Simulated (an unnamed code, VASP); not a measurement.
**ZrSnTe4 in VASP and in the unnamed code**

```
Zr Sn Te
1.0
     5.98175    0.00000    0.00000
     0.00000    5.98175    0.00000
     0.00000    0.00000    5.68304
Zr Sn Te
1 1 4
Direct
  0.50000 0.50000 0.00000
  0.00000 0.00000 0.00000
  0.50000 0.00000 0.00000
  0.00000 0.50000 0.00000
  0.50000 0.50000 0.50000
  0.00000 0.00000 0.50000
```

Alike in both runs: functional PBE; k mesh 4 × 4 × 4; occupations gaussian, width 0.1 eV; no spin polarisation.

The unnamed code relaxed the structure, and its values are those at the end. VASP's run is a single point on that final structure, the one shown.

|  | VASP | unnamed code |
| --- | --- | --- |
| version | VASP 6.6.1 | unnamed code |
| potentials or method | VASP PAW PBE potentials, release 64 (Zr_sv, Sn_d, Te) | scalar-relativistic, plane waves, PAW |
| plane-wave cutoff (eV) | 520 | 420 |
| valence electrons in the cell | 50 | 90 |

|  | VASP | unnamed code | unnamed code less VASP |
| --- | --- | --- | --- |
| gap on the k mesh at the Fermi level (eV) | none | none | - |
| pressure (GPa) | 0.2 | 0.3 | +0.01 |

A gap of «none» marks a metal or a gap that the smearing closes. VASP's potentials hold 50 valence electrons a cell and the unnamed code's 90, so a difference there can come from the potentials and not from the codes.

Spin-orbit coupling is off throughout.

Time and hardware:

|  | VASP | unnamed code |
| --- | --- | --- |
| wall time | not given | 195 s |
| run on | 1 core | 1 thread |
| processor | Intel Xeon 8259CL | Intel Xeon at 2.5 GHz (Skylake/Cascade Lake) |
| launch command | `mpirun -np 1 vasp_std > vasp.out` | `dft run input.yaml --threads 1 --pin off --max-ram 2560MiB --backend cpu --events-out ev --progress --plain --runs-dir out` |

Each run was timed once on a shared host, so it is rough. The unnamed code's time covers its whole relaxation, of 7 steps. The unnamed code was a development build. These times show the scale of the cost.
